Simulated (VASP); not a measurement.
Wanted: the native input for a VASP 6.6.1 run.

```
Task                   : single point
Functional             : PBEsol
Potentials or basis    : VASP PAW PBE potentials, release 64 (Cd, Te)
Cutoff                 : 500 eV
k mesh                 : 4 × 4 × 4
Occupations            : gaussian, width 0.05 eV
Spin                   : no spin polarisation
Dipole correction      : no
Further INCAR settings : ALGO = Normal; EDIFF = 1e-06; NBANDS = 46
```

The structure of CdTe lies in POSCAR:

```
CdTe
1.0
    6.4893430541      0.0000000000      0.0000000000
    0.0000000000     -6.4893430541      0.0000000000
    0.0000000000      0.0000000000     -6.4893430541
Cd Te
4 4
Direct
    0.0000000000      0.0000000000      0.0000000000
    0.5000000000      0.5000000000      0.0000000000
    0.5000000000      0.0000000000      0.5000000000
    0.0000000000      0.5000000000      0.5000000000
    0.7500000000      0.7500000000      0.7500000000
    0.2500000000      0.2500000000      0.7500000000
    0.2500000000      0.7500000000      0.2500000000
    0.7500000000      0.2500000000      0.2500000000
```

One way to write it, as run:

INCAR

```
PREC     = Accurate       # precision mode
ENCUT    = 500            # plane-wave cutoff, eV
EDIFF    = 1E-6           # SCF threshold, eV
ISMEAR   = 0              # smearing method
SIGMA    = 0.05           # smearing width, eV
LREAL    = False          # projectors in reciprocal space
LASPH    = True           # aspherical terms in the spheres
NELM     = 120            # most SCF steps
ALGO     = Normal         # electronic algorithm
ISIF     = 2              # what is computed and relaxed
LWAVE    = False          # write WAVECAR
LCHARG   = False          # write CHGCAR
GGA      = PS             # functional
NBANDS   = 46             # bands
GGA_COMPAT= False
```

KPOINTS

```
regular mesh
0
Gamma
  4 4 4
```

Potentials or basis: VASP PAW PBE potentials, release 64 (Cd, Te).

The run is started by

```bash
$ cat potpaw_PBE.64/Cd/POTCAR potpaw_PBE.64/Te/POTCAR > POTCAR
$ mpirun -np 1 vasp_std > vasp.out
```

Results of the run:

| Quantity | Value |
| --- | --- |
| Pressure | 0.1 GPa |
| Band gap on the k mesh | 0.65 eV |

Caveat: semilocal functionals underestimate gaps, and a narrow one can read as zero; the PAW data sets were made with another functional, which shifts forces and pressure a little; spin-orbit coupling is left out, which moves the levels of the heavy elements.

Wall time 3.1 min on 1 thread of Intel Xeon 8259CL, with other jobs on the host, peak memory 0.37 GiB.
